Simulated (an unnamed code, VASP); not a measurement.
**One calculation of YbN, two programs**

```
Yb N
1.0
     0.00000    2.58986    2.58986
     2.58986    0.00000    2.58986
     2.58986    2.58986    0.00000
Yb N
1 1
Direct
  0.00000 0.00000 0.00000
  0.25000 0.25000 0.25000
```

Alike in both runs: functional PBE; k mesh 11 × 11 × 11; occupations fermi-dirac, width 0.08 eV; no spin polarisation.

The unnamed code relaxed the structure, and its values are those at the end. VASP's run is a single point on that final structure, the one shown.

|  | VASP | unnamed code |
| --- | --- | --- |
| version | VASP 6.6.1 | unnamed code |
| potentials or method | VASP PAW PBE potentials, release 64 (Yb, N) | PAW with the unnamed code's default frozen-core files, scalar-relativistic |
| plane-wave cutoff (eV) | 520 | 420 |
| valence electrons in the cell | 29 | 29 |

```csv
,VASP,unnamed code,unnamed code less VASP
pressure (GPa),0.4,0.0,-0.45
```

Spin-orbit coupling is off throughout.
